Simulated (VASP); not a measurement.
# Al7BN8 (P1) in VASP: single point with r2SCAN

Aim: the single point of Al7BN8 with r2SCAN.

Program: VASP 6.6.1. These are calculated values, not measurements. Logs are shortened: lines on timing, memory, paths and dates and some standing lists are left out, and cuts for length are marked.

## (1) The cell of the first run

The typed cell holds 96 atoms: a = 9.140 Å, b = 10.548 Å, c = 9.779 Å, α = 90.00°, β = 90.00°, γ = 90.00°.

## (2) Single point, r2SCAN

POSCAR reads:

```
Al7BN8
1.0
    9.1401310000      0.0000000000      0.0000000000
    0.0000000000     10.5475780000      0.0000000000
    0.0000000000      0.0000000000      9.7785570000
B Al N
6 42 48
Direct
    0.1669910000      0.0815830000      0.2523300000
    0.3343410000      0.8337080000      0.7513180000
    0.8314820000      0.5829100000      0.7525160000
    0.6661660000      0.8327630000      0.2515480000
    0.1672820000      0.4180980000      0.5039300000
    0.6663080000      0.1674930000      0.0038000000
    0.1690650000      0.0781750000      0.7481590000
    0.0051220000      0.3328400000      0.2542390000
    0.0016220000      0.3377120000      0.7423430000
    0.5016840000      0.0788880000      0.2435650000
    0.5000450000      0.0803910000      0.7536060000
    0.3261350000      0.3314100000      0.2544540000
    0.3308610000      0.3325100000      0.7430600000
    0.1664870000      0.5821040000      0.2532790000
    0.1638970000      0.5857500000      0.7438010000
    0.9986010000      0.8364090000      0.2493580000
    0.9984900000      0.8302000000      0.7489940000
    0.8320230000      0.0809640000      0.2434110000
    0.8305270000      0.0853580000      0.7542780000
    0.6674630000      0.3330630000      0.2441620000
    0.6659810000      0.3342820000      0.7537750000
    0.4992550000      0.5905640000      0.2485470000
    0.5050390000      0.5872820000      0.7505250000
    0.3358390000      0.8377720000      0.2481560000
    0.8333160000      0.5885250000      0.2474070000
    0.6666650000      0.8286990000      0.7475440000
    0.0048380000      0.1689310000      0.4929220000
    0.0002540000      0.1666940000      0.0034170000
    0.3285250000      0.1679900000      0.4926170000
    0.3334530000      0.1659560000      0.0038640000
    0.1666680000      0.4172950000      0.9979790000
    0.9975910000      0.6599070000      0.5049810000
    0.9973260000      0.6660320000      0.9921490000
    0.6665020000      0.1673120000      0.4989910000
    0.4955310000      0.4182310000      0.4985870000
    0.4999510000      0.4110430000      0.0004200000
    0.3317280000      0.6666690000      0.5051740000
    0.3335100000      0.6693350000      0.9916480000
    0.1699020000      0.9151740000      0.4983010000
    0.1683550000      0.9196970000      0.9978340000
    0.8361390000      0.4208420000      0.5038800000
    0.8326520000      0.4127480000      0.9924440000
    0.6704060000      0.6675690000      0.4974110000
    0.6691800000      0.6687570000      0.9988520000
    0.4976760000      0.9145080000      0.4969520000
    0.5058090000      0.9173830000      0.9983220000
    0.8322080000      0.9175880000      0.4916840000
    0.8252950000      0.9190640000      0.0052220000
    0.0181110000      0.1565770000      0.1988840000
    0.0006710000      0.1647940000      0.6870570000
    0.3158300000      0.1556920000      0.1993790000
    0.3336390000      0.1631870000      0.6859590000
    0.1662630000      0.4174870000      0.1875080000
    0.1685830000      0.4196890000      0.6692950000
    0.0024530000      0.6688610000      0.1861280000
    0.9785960000      0.6567720000      0.6992030000
    0.6661290000      0.1674450000      0.1699280000
    0.6652930000      0.1672210000      0.6891060000
    0.4962550000      0.4173210000      0.1936950000
    0.4991130000      0.4191060000      0.6911610000
    0.3289290000      0.6711180000      0.1857260000
    0.3346440000      0.6865780000      0.6997870000
    0.1674790000      0.9360310000      0.1943890000
    0.1836670000      0.9039500000      0.6948850000
    0.8361450000      0.4182010000      0.1865800000
    0.8310180000      0.4348170000      0.6993830000
    0.6675540000      0.6855200000      0.1946650000
    0.6866020000      0.6575640000      0.6936150000
    0.5193090000      0.9055770000      0.1939210000
    0.4839850000      0.9052820000      0.6948400000
    0.8135300000      0.9064640000      0.1994370000
    0.8314520000      0.9187030000      0.6862270000
    0.1663250000      0.0803740000      0.4199820000
    0.1667060000      0.0846650000      0.9371350000
    0.0181480000      0.3447480000      0.4501260000
    0.0023290000      0.3319560000      0.9353810000
    0.4998670000      0.0846140000      0.4365740000
    0.5174920000      0.0924970000      0.9507570000
    0.3129520000      0.3433260000      0.4482200000
    0.3315940000      0.3317010000      0.9369500000
    0.1672200000      0.5659370000      0.4513370000
    0.1665160000      0.5831590000      0.9345570000
    0.0023210000      0.8287710000      0.4429490000
    0.9964180000      0.8383920000      0.9426130000
    0.8337640000      0.0875180000      0.4348290000
    0.8153470000      0.0932310000      0.9520170000
    0.6678210000      0.3344260000      0.4384380000
    0.6657290000      0.3131330000      0.9479750000
    0.4993940000      0.5860800000      0.4421250000
    0.5032090000      0.5805680000      0.9428890000
    0.3322310000      0.8301910000      0.4365600000
    0.3357930000      0.8380510000      0.9213400000
    0.8335010000      0.5830680000      0.4357610000
    0.8301830000      0.5808830000      0.9209290000
    0.6653150000      0.8336560000      0.4212530000
    0.6677080000      0.8329120000      0.9355690000
```

INCAR.step1 reads:

```
PREC = Accurate ; ENCUT = 770
ISMEAR = -1 ; SIGMA = 0.05
LREAL = Auto ; LASPH = True
NELM = 120 ; ISYM = -1
NBANDS = 246 ; GGA = PE
ALGO = Normal ; EDIFF = 1E-5
LWAVE = True ; LCHARG = False
GGA_COMPAT = False ; KPAR = 1
```

INCAR.step2 reads:

```
PREC = Accurate ; ENCUT = 770
EDIFF = 1E-6 ; ISMEAR = -1
SIGMA = 0.05 ; LREAL = Auto
LASPH = True ; NELM = 120
ALGO = Normal ; ISIF = 2
LWAVE = False ; LCHARG = True
METAGGA = R2SCAN ; LMIXTAU = True
LELF = True ; LVHAR = True
ISYM = -1 ; NBANDS = 246
ISTART = 1 ; GGA_COMPAT = False
KPAR = 1
```

KPOINTS reads:

```
explicit points
1
Reciprocal
  0.25000000   0.25000000   0.25000000 1
```

Potentials or basis: VASP PAW PBE potentials, release 64 (B, Al, N).

Started as:

```console
> cat potpaw_PBE.64/B/POTCAR potpaw_PBE.64/Al/POTCAR potpaw_PBE.64/N/POTCAR > POTCAR
> cp INCAR.step1 INCAR
> mpirun -np 4 vasp_std > vasp.out
> cp INCAR.step2 INCAR
> mpirun -np 4 vasp_std > vasp.out
```

OUTCAR:

```text
PREC = Accurate
   ENCUT = 770
   EDIFF = 1E-6
   ISMEAR = -1
   LREAL = Auto
   LASPH = True
   NELM = 120
   ISIF = 2
   METAGGA = R2SCAN
   ISYM = -1
   ISTART = 1

 ion  position               nearest neighbor table
   1  0.167  0.082  0.252-  63 1.64  73 1.64  51 1.65  49 1.66
   2  0.334  0.834  0.751-  62 1.63  70 1.66  64 1.66  92 1.66
   3  0.831  0.583  0.753-  56 1.64  68 1.64  66 1.65  94 1.65
   4  0.666  0.833  0.252-  71 1.64  69 1.65  67 1.65  95 1.66
   5  0.167  0.418  0.504-  54 1.62  79 1.64  81 1.64  75 1.65
   6  0.666  0.167  0.004-  57 1.62  88 1.63  86 1.65  78 1.66
   7  0.169  0.078  0.748-  74 1.85  52 1.85  50 1.89  64 1.91  40 2.96  39 2.99  11 3.03  29 3.04
                            17 3.04  30 3.06  13 3.06  27 3.07  28 3.08  19 3.10   9 3.14
   8  0.005  0.333  0.254-  53 1.84  65 1.91  75 1.92  49 1.94  27 2.90  12 2.93  14 3.01  28 3.01
                            41 3.03  31 3.04  20 3.09  18 3.09  25 3.12  42 3.12
   9  0.002  0.338  0.742-  76 1.89  54 1.89  50 1.90  66 1.91  41 2.91  42 3.00  15 3.01  13 3.01
                            27 3.02  31 3.04  21 3.07  19 3.09  28 3.13   7 3.14
  10  0.502  0.079  0.244-  77 1.89  69 1.90  57 1.91  51 1.93  46 2.94  30 2.95  24 2.96  18 3.02
                            45 3.02  29 3.05  34 3.06  20 3.08  12 3.11
  11  0.500  0.080  0.754-  52 1.87  58 1.88  78 1.94  70 1.94  46 2.95  30 3.02  19 3.02   7 3.03
                            34 3.06  45 3.06  26 3.06  21 3.08  13 3.08  29 3.13
  12  0.326  0.331  0.254-  53 1.84  59 1.90  79 1.90  51 1.93  29 2.90   8 2.93  35 2.99  30 3.01
[... 23 lines left out ...]
  24  0.336  0.838  0.248-  91 1.84  61 1.86  69 1.90  63 1.93  45 2.96  10 2.96  39 2.99  22 3.00
                            40 3.01  46 3.01  38 3.07  16 3.08  37 3.09  14 3.11
  25  0.833  0.589  0.247-  93 1.84  55 1.86  65 1.89  67 1.90  44 2.98  43 2.98  16 3.02  33 3.02
                            32 3.03  14 3.05  22 3.05  41 3.07  20 3.09  42 3.11   8 3.12
  26  0.667  0.829  0.748-  96 1.84  72 1.88  68 1.89  70 1.93  23 2.94  43 2.98  44 2.98  46 3.01
                            17 3.03  45 3.03  48 3.06  11 3.06  47 3.07  19 3.09
  27  0.005  0.169  0.493-  85 1.87  73 1.89  50 1.90  75 1.90   8 2.90  29 2.96   9 3.02  18 3.05
                             7 3.07  39 3.07  41 3.07  47 3.09  34 3.09  19 3.14
  28  0.000  0.167  0.003-  76 1.87  74 1.87  49 1.92  86 1.93  18 2.95  19 3.01   8 3.01  42 3.02
                            40 3.03  30 3.05  31 3.05  48 3.06   7 3.08   9 3.13
  29  0.329  0.168  0.493-  77 1.88  73 1.89  52 1.89  79 1.90  12 2.90  27 2.96  13 3.00  39 3.04
                             7 3.04  35 3.05  10 3.05  45 3.09  34 3.09  11 3.13
  30  0.333  0.166  0.004-  74 1.87  80 1.87  51 1.92  78 1.92  10 2.95  36 3.00  40 3.00  12 3.01
                            11 3.02  28 3.05  31 3.06  46 3.06   7 3.06  13 3.10
  31  0.167  0.417  0.998-  53 1.85  76 1.86  80 1.86  82 1.86   9 3.04  12 3.04   8 3.04  14 3.04
                            13 3.04  33 3.05  36 3.05  28 3.05  42 3.05  15 3.06  30 3.06  38 3.07
  32  0.998  0.660  0.505-  93 1.83  83 1.88  56 1.91  81 1.91  15 2.89  41 2.92  17 2.99  43 2.99
                            14 3.02  25 3.03  37 3.05  47 3.11  16 3.12  39 3.12
  33  0.997  0.666  0.992-  82 1.86  84 1.88  55 1.90  94 1.90  17 2.94  15 2.99  44 3.00  25 3.02
                            31 3.05  42 3.07  38 3.07  16 3.09  40 3.10  48 3.10  14 3.11
  34  0.667  0.167  0.499-  85 1.85  77 1.86  58 1.86  87 1.86  19 3.04  47 3.04  20 3.04  21 3.05
                            11 3.06  18 3.06  10 3.06  35 3.07  45 3.08  29 3.09  41 3.09  27 3.09
  35  0.496  0.418  0.499-  89 1.85  60 1.88  87 1.90  79 1.91  13 2.97  12 2.99  37 3.02  23 3.04
                            22 3.05  29 3.05  21 3.07  34 3.07  20 3.08  43 3.08  41 3.11
  36  0.500  0.411  0.000-  80 1.86  90 1.87  59 1.89  88 1.90  20 2.95  21 2.96  30 3.00  42 3.04
                            31 3.05  12 3.07  13 3.07  23 3.07  22 3.08  38 3.12  44 3.13
  37  0.332  0.667  0.505-  91 1.85  89 1.86  62 1.91  81 1.91  15 2.92  23 2.99  39 3.01  35 3.02
                            45 3.02  14 3.02  22 3.05  32 3.05  24 3.09  43 3.10
  38  0.334  0.669  0.992-  82 1.86  90 1.87  61 1.90  92 1.91  23 2.96  15 3.01  40 3.04  22 3.05
                            46 3.05  31 3.07  44 3.07  33 3.07  24 3.07  14 3.12  36 3.12
  39  0.170  0.915  0.498-  91 1.84  83 1.86  73 1.90  64 1.93   7 2.99  24 2.99  45 3.00  37 3.01
                            16 3.01  29 3.04  17 3.04  27 3.07  47 3.09  32 3.12
  40  0.168  0.920  0.998-  74 1.84  84 1.87  92 1.91  63 1.93   7 2.96  30 3.00  24 3.01  28 3.03
[... 317 lines left out ...]
   POTIM  = 0.5000    time-step for ionic-motion
   TEBEG  =    0.0;   TEEND  =   0.0 temperature during run
   PSTRESS=    0.0 pullay stress
   NELECT =     384.0000    total number of electrons
   NUPDOWN=      -1.0000    fix difference up-down
   EMIN   =  10.00;   EMAX   =-10.00  energy-range for DOS
   EFERMI =   0.00;   METHOD = LEGACY
   ISMEAR =    -1;   SIGMA  =   0.05  broadening in eV -4-tet -1-fermi 0-gaus
   EFERMI_NEDOS =   21; number of points for ismear=-14 and -15
   IALGO  =     38    algorithm
   IMIX   =      4    mixing-type and parameters
     AMIX     =   0.40;   BMIX     =  1.00
     AMIX_MAG =   1.60;   BMIX_MAG =  1.00
  volume/ion in A,a.u.               =       9.82        66.27
  Fermi-wavevector in a.u.,A,eV,Ry     =   1.213553  2.293282 20.037434  1.472710
  Thomas-Fermi vector in A             =   2.349001
   LORBIT       =      0    0 simple, 1 ext, 2 COOP (PROOUT), +10 PAW based schemes
   METAGGA = R2SCAN    functional components
   LHFCALC =     F    Hartree Fock is set to
   AEXX    =    0.0000 exact exchange contribution
   IVDW    =     0    specifies the selected vdW correction
   LEPSILON=     F    determine dielectric tensor
   LRPA    =     F    only Hartree local field effects (RPA)
 non-spin polarized calculation
  energy-cutoff  :      770.00
  volume of cell :      942.71
 maximum number of plane-waves:     45726
 NGX is ok and might be reduce to    84

 number of electron     384.0000001 magnetization

 Free energy of the ion-electron system (eV)
  ---------------------------------------------------
  ext. energy  EPLUGINS =         0.00000000
  ---------------------------------------------------
  free energy    TOTEN  =      -912.34334720 eV

  energy without entropy =     -912.34334720  energy(sigma->0) =     -912.34334720

 E-fermi :   7.1657     XC(G=0): -11.6205

 val. band max:        5.9612759461   @ k =   0.2500   0.2500   0.2500
 cond. band min:      11.5915301539   @ k =   0.2500   0.2500   0.2500
 fundamental gap:      5.6302542079
 Fermi energy:         7.1657349957

 k-point     1 :       0.2500    0.2500    0.2500
  band No.  band energies     occupation
      1     -10.3297      2.00000
      2     -10.0398      2.00000
      3      -9.8783      2.00000
      4      -9.7707      2.00000
      5      -9.6628      2.00000
      6      -9.5009      2.00000
[... 196 lines left out ...]
    203      12.3462      0.00000
    204      12.3905      0.00000
 [bands above 204 left out]

------------------------ aborting loop because EDIFF is reached ----------------------------------------

  FORCE on cell =-STRESS in cart. coord.  units (eV):
  Direction    XX          YY          ZZ          XY          YZ          ZX
  --------------------------------------------------------------------------------------
  -------------------------------------------------------------------------------------
  Total       -6.9034556     -7.0927421     -5.5545143      0.7667908     -0.8010654     -0.3947986
  in kB      -11.7326787    -12.0543782     -9.4401030      1.3031894     -1.3614404     -0.6709749
  external PRESSURE =     -11.0757200 kB  Pullay stress =       0.0000000 kB

 VOLUME and BASIS-vectors are now :
 -----------------------------------------------------------------------------
  energy-cutoff  :      770.00
  volume of cell :      942.71
      direct lattice vectors                 reciprocal lattice vectors
     9.140131000  0.000000000  0.000000000     0.109407622  0.000000000  0.000000000
     0.000000000 10.547578000  0.000000000     0.000000000  0.094808495  0.000000000
     0.000000000  0.000000000  9.778557000     0.000000000  0.000000000  0.102264577

 POSITION                                       TOTAL-FORCE (eV/Angst)
 -----------------------------------------------------------------------------------
      1.52632      0.86050      2.46742        -0.002027     -0.011057      0.016979
      3.05592      8.79360      7.34681         0.000267     -0.020738     -0.004353
      7.59985      6.14829      7.35852         0.008410     -0.003793      0.008069
      6.08884      8.78363      2.45978         0.007627     -0.001833     -0.001561
      1.52898      4.40992      4.92771         0.001308      0.012901      0.035796
      6.09014      1.76665      0.03716        -0.000789      0.015063      0.025263
[... 88 lines left out ...]
      6.08107      8.79305      4.11925         0.011488      0.003279      0.322558
      6.10294      8.78520      9.14851        -0.009129      0.009312      0.001040
 -----------------------------------------------------------------------------------
    total drift:                                0.034976     -0.007585      0.111554

  FREE ENERGIE OF THE ION-ELECTRON SYSTEM (eV)
  ---------------------------------------------------
  free  energy   TOTEN  =      -912.3433471994 eV

  energy  without entropy=     -912.3433471993  energy(sigma->0) =     -912.34334720
```

Wall time 7.8 min (4 MPI ranks of AMD EPYC 9R45 (Zen 5), shared host); peak memory 0.62 GiB.

Results:

* Free energy: -912.3433 eV
* Pressure: -1.1 GPa
* Largest force: 0.366 eV/Å
* Band gap on the k mesh: 5.63 eV

Forces on the atoms (eV/Å):
```
B   -0.002 -0.011  0.017
B    0.000 -0.021 -0.004
B    0.008 -0.004  0.008
B    0.008 -0.002 -0.002
B    0.001  0.013  0.036
B   -0.001  0.015  0.025
Al   0.034  0.034  0.028
Al   0.067  0.054 -0.010
Al   0.006  0.012  0.037
Al  -0.003 -0.021  0.047
Al  -0.005  0.054 -0.021
Al  -0.053  0.064  0.001
Al   0.037  0.014  0.003
Al   0.002 -0.031 -0.056
Al  -0.038 -0.008  0.070
Al  -0.036 -0.042  0.050
Al  -0.034 -0.023  0.057
Al   0.005 -0.023  0.057
Al  -0.032  0.017 -0.049
Al   0.006  0.037 -0.009
Al  -0.033 -0.017  0.000
Al  -0.029  0.006  0.049
Al   0.028 -0.052  0.041
Al   0.024 -0.050  0.064
Al   0.032  0.011  0.049
Al   0.034 -0.020  0.065
Al  -0.001 -0.009  0.022
Al   0.030  0.028 -0.004
Al   0.001 -0.008  0.033
Al  -0.033  0.032 -0.012
Al  -0.003 -0.014  0.004
Al  -0.056 -0.031 -0.011
Al   0.045  0.008  0.005
Al  -0.003  0.012  0.001
Al  -0.005  0.048  0.049
Al  -0.037 -0.008  0.007
Al   0.042  0.020 -0.020
Al  -0.014 -0.044  0.013
Al   0.029 -0.062 -0.044
Al  -0.037  0.063 -0.039
Al  -0.004  0.076 -0.006
Al   0.037 -0.038  0.022
Al   0.026 -0.066 -0.043
Al  -0.037  0.033 -0.052
Al  -0.053 -0.012 -0.050
Al   0.085 -0.019 -0.014
Al   0.029  0.001  0.008
Al  -0.049 -0.049 -0.011
N   -0.276  0.153 -0.131
N    0.004 -0.006 -0.004
N    0.268  0.155 -0.133
N   -0.025  0.009  0.010
N    0.001 -0.014  0.007
N   -0.009 -0.011  0.290
N   -0.029 -0.003  0.020
N    0.292  0.160 -0.140
N    0.004  0.002  0.295
N    0.021 -0.017 -0.012
N    0.035 -0.029 -0.037
N   -0.005 -0.007 -0.010
N    0.027  0.013  0.017
N   -0.003 -0.300 -0.144
N    0.012 -0.301 -0.120
N   -0.267  0.176 -0.119
N   -0.038 -0.015  0.003
N    0.014 -0.310 -0.130
N    0.007 -0.309 -0.122
N   -0.293  0.190 -0.108
N   -0.290  0.183 -0.119
N    0.273  0.145 -0.112
N    0.273  0.184 -0.141
N   -0.011 -0.017  0.008
N    0.003  0.025  0.317
N    0.008 -0.039 -0.003
N   -0.270 -0.179 -0.129
N   -0.011  0.017  0.019
N    0.014  0.000 -0.002
N   -0.273 -0.181 -0.115
N    0.278 -0.179 -0.143
N    0.007  0.002  0.026
N   -0.007  0.314 -0.102
N   -0.005  0.005 -0.008
N   -0.003  0.037 -0.013
N    0.017 -0.013 -0.013
N   -0.016 -0.016 -0.004
N    0.266 -0.172 -0.117
N   -0.008 -0.031 -0.003
N   -0.001  0.318 -0.122
N   -0.005  0.001  0.005
N    0.002  0.031 -0.029
N   -0.003  0.033 -0.007
N   -0.009 -0.009  0.320
N    0.007  0.013  0.006
N    0.007  0.012  0.313
N    0.011  0.003  0.323
N   -0.009  0.009  0.001
```

Stress tensor (GPa, compression positive):
```
-1.17  0.13 -0.07
 0.13 -1.21 -0.14
-0.07 -0.14 -0.94
```

Caveat: the PAW data sets were made with another functional, which shifts forces and pressure a little; a shifted mesh leaves out Γ, where band edges can lie. A k mesh can miss the band edges.
